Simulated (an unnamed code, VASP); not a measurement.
## Al3Ru2: VASP beside the unnamed code

```
Al Ru
1.0
     6.39584    0.00000    0.00000
    -3.19792    5.53896    0.00000
     0.00000    0.00000    4.53493
Al Ru
6 4
Direct
  0.40951 0.08825 0.25000
  0.32125 0.40951 0.75000
  0.91175 0.32125 0.25000
  0.59049 0.91175 0.75000
  0.67875 0.59049 0.25000
  0.08825 0.67875 0.75000
  0.00000 0.00000 0.00000
  0.00000 0.00000 0.50000
  0.33333 0.66667 0.25000
  0.66667 0.33333 0.75000
```

Change from the starting cell: species swapped into the Er3Ru2 type (P6_3/m, No. 176).

Alike in both runs: functional PBE; k mesh 6 × 6 × 8; occupations gaussian, width 0.1 eV; no spin polarisation.

The unnamed code relaxed the structure, and its values are those at the end. VASP's run is a single point on that final structure, the one shown.

|  | VASP | unnamed code |
| --- | --- | --- |
| version | VASP 6.6.1 | unnamed code |
| potentials or method | VASP PAW PBE potentials, release 64 (Al, Ru_pv), cutoff 520 eV | scalar-relativistic, plane waves, PAW |
| valence electrons in the cell | 74 | 82 |

The unnamed code gave:

```
gap on the k mesh at the Fermi level (eV) : none
pressure (GPa)                            : 0.0
rms of the force components (eV/Å)        : 0.001
```

Q: Which values does VASP return?

A: gap on the k mesh at the Fermi level (eV): none; pressure (GPa): 0.0; rms of the force components (eV/Å): 0.003.

A gap of «none» marks a metal or a gap that the smearing closes. VASP's potentials hold 74 valence electrons a cell and the unnamed code's 82, so a difference there can come from the potentials and not from the codes.

Cost of the runs:

- unnamed code: 188 s of wall time on 1 thread of an Intel Xeon at 2.5 GHz (Skylake/Cascade Lake), started by `dft run input.yaml --threads 1 --pin off --max-ram 2560MiB --backend cpu --events-out ev --progress --plain --runs-dir out`.

Each time is that of a single run on a host shared with other jobs, which can slow it. The unnamed code's time covers its whole relaxation, of 5 steps. The unnamed code was a development build.
